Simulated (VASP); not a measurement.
Here is a VASP 6.6.1 calculation.

INCAR

```
SYSTEM = CdTe
PREC = Accurate
ENCUT = 450
EDIFF = 1E-7
ISMEAR = 0
SIGMA = 0.05
LREAL = .False.
LASPH = .True.
NELM = 120
ALGO = Normal
ISIF = 2
LWAVE = .False.
LCHARG = .False.
GGA = PE
IBRION = 2
NSW = 80
EDIFFG = -0.003
GGA_COMPAT = .False.
NELMIN = 4
```

The input KPOINTS:

```
Automatic mesh
0
Gamma
  9 9 9
  0 0 0
```

Contents of POSCAR:

```
CdTe
1.0
    0.0000000000      3.2307785000      3.2599430000
    3.2307785000      0.0000000000      3.2599430000
    3.2307785000      3.2307785000      0.0000000000
Cd Te
1 1
Direct
    0.0000000000      0.0000000000      0.0000000000
    0.2500000000      0.2500000000      0.2500000000
```

Potentials or basis: VASP PAW PBE potentials, release 64 (Cd, Te).

Run with:

```sh
$ cat potpaw_PBE.64/Cd/POTCAR potpaw_PBE.64/Te/POTCAR > POTCAR
$ mpirun -np 1 vasp_std > vasp.out
```

(1) Predict the band gap on the k mesh.

Results:

(1) 0.76 eV.

Caveat: semilocal functionals underestimate gaps, and a narrow one can read as zero; spin-orbit coupling is left out, which moves the levels of the heavy elements.

Cost: the PBE relaxation behind this (2 atoms in its input) took 65 s of wall time on one MPI rank of Intel Xeon 8259CL. The host was shared with other jobs.
